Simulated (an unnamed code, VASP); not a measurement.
Hf7SnO15: VASP beside the unnamed code

```xyz
23
Lattice="-3.6048 3.6048 5.2647 3.6048 -3.6048 5.2647 3.6048 3.6048 -5.2647" Properties=species:S:1:pos:R:3 pbc="T T T"
Hf    1.6941    2.0456   -2.8309
Hf    1.5587   -1.7929    2.8023
Hf   -2.1984    1.9542    2.7522
Hf   -0.2212    0.0926   -0.1720
Hf    3.5014    0.1537    0.1386
Hf   -0.1018    3.8396    0.1586
Hf   -0.2538   -0.0223    5.2149
Sn    1.5113    1.7695    2.5863
O     3.2413    1.7963   -1.3829
O     3.7289   -2.5384    3.2006
O     3.2876    1.7959    3.9097
O     1.6726    3.7671   -1.2890
O     1.7762   -0.5400    4.5377
O    -1.7122    2.9449    4.5185
O     1.5578    3.7873    4.1558
O     2.6166   -0.2827    1.9584
O     5.4951    0.3449    1.4559
O     1.8070    3.8687    1.3996
O     2.3687   -0.0564    7.1543
O     0.5280    1.8232    0.4646
O     3.5238    2.0224    1.2569
O     0.0230    5.7084    1.2633
O     0.6540    1.7518    5.7320
```

Alike in both runs: functional PBE; k mesh 1 × 1 × 1; occupations fermi-dirac, width 0.01 eV; no spin polarisation.

The unnamed code relaxed the structure, and its values are those at the end. VASP's run is a single point on that final structure, the one shown.

|  | VASP | unnamed code |
| --- | --- | --- |
| version | VASP 6.6.1 | unnamed code |
| potentials or method | VASP PAW PBE potentials, release 64 (Hf_pv, Sn_d, O), cutoff 520 eV | plane-wave PAW DFT |
| valence electrons in the cell | 174 | 286 |

```csv
,VASP,unnamed code,unnamed code less VASP
rms of the force components (eV/Å),0.049,0.003,-0.0451
```

VASP's potentials hold 174 valence electrons a cell and the unnamed code's 286, so a difference there can come from the potentials and not from the codes.

Neither program's run includes spin-orbit coupling.

How long it took:

- unnamed code: 8.6 s of wall time on 8 threads of an Intel Xeon Platinum 8488C (Sapphire Rapids), started by `dft run input.yaml --threads 8 --pin off --max-ram 18841MiB --backend cpu --events-out ev --progress --plain --runs-dir out`.

Each time is that of a single run on a shared host, so it is rough. The unnamed code's time covers its whole relaxation, of 16 steps. The unnamed code was a development build.
